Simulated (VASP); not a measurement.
A run of VASP 6.6.1 is set up as follows.

POSCAR

```
HfN
1.0
    0.0000000000      2.3041800000      2.2590000000
    2.3041800000      0.0000000000      2.2590000000
    2.3041800000      2.3041800000      0.0000000000
Hf N
1 1
Direct
    0.0000000000      0.0000000000      0.0000000000
    0.5000000000      0.5000000000      0.5000000000
```

File INCAR.step1:

```
SYSTEM = HfN
ALGO = Normal
EDIFF = 1E-4
ENCUT = 520
GGA = PE
ISMEAR = 0
LASPH = .True.
LCHARG = .False.
LREAL = .False.
LWAVE = .True.
NBANDS = 14
NELM = 60
PREC = Accurate
SIGMA = 0.15
```

File INCAR.step2:

```
SYSTEM = HfN
ALGO = Normal
EDIFF = 1E-6
ENCUT = 520
ISIF = 2
ISMEAR = 0
ISTART = 1
LASPH = .True.
LCHARG = .True.
LELF = .True.
LMIXTAU = .True.
LREAL = .False.
LVHAR = .True.
LWAVE = .False.
METAGGA = R2SCAN
NBANDS = 14
NELM = 60
PREC = Accurate
SIGMA = 0.15
```

Contents of KPOINTS:

```
k-points
0
Gamma
  18 18 18
  0 0 0
```

Potentials or basis: VASP PAW PBE potentials, release 64 (Hf_pv, N).

Launch:

```console
$ cat potpaw_PBE.64/Hf_pv/POTCAR potpaw_PBE.64/N/POTCAR > POTCAR
$ cp INCAR.step1 INCAR
$ mpirun -np 1 vasp_std > vasp.out
$ cp INCAR.step2 INCAR
$ mpirun -np 1 vasp_std > vasp.out
```

(1) Predict the pressure.

(2) Estimate the band gap on the k mesh.

Results:

(1) -11.4 GPa.

(2) zero (an odd number of electrons rules out a gap without spin polarisation).

Caveat: the cell differs from its parent crystal (strain +0.0200 x Voigt [1, 1, 0, 0, 0, 0]); the stress differs along the axes, from -14 to -6 GPa; the PAW data sets were made with another functional, which shifts forces and pressure a little; spin-orbit coupling is left out, which moves the levels of the heavy elements; an odd number of electrons without spin polarisation forces a metal; a magnetic or distorted state may lie lower.

Run time: the r2SCAN single point behind this (2 atoms in its input) took 2.9 min (wall time) on one MPI rank of Intel Xeon 6975P-C (Granite Rapids). The host was shared with other jobs, which can slow a run.
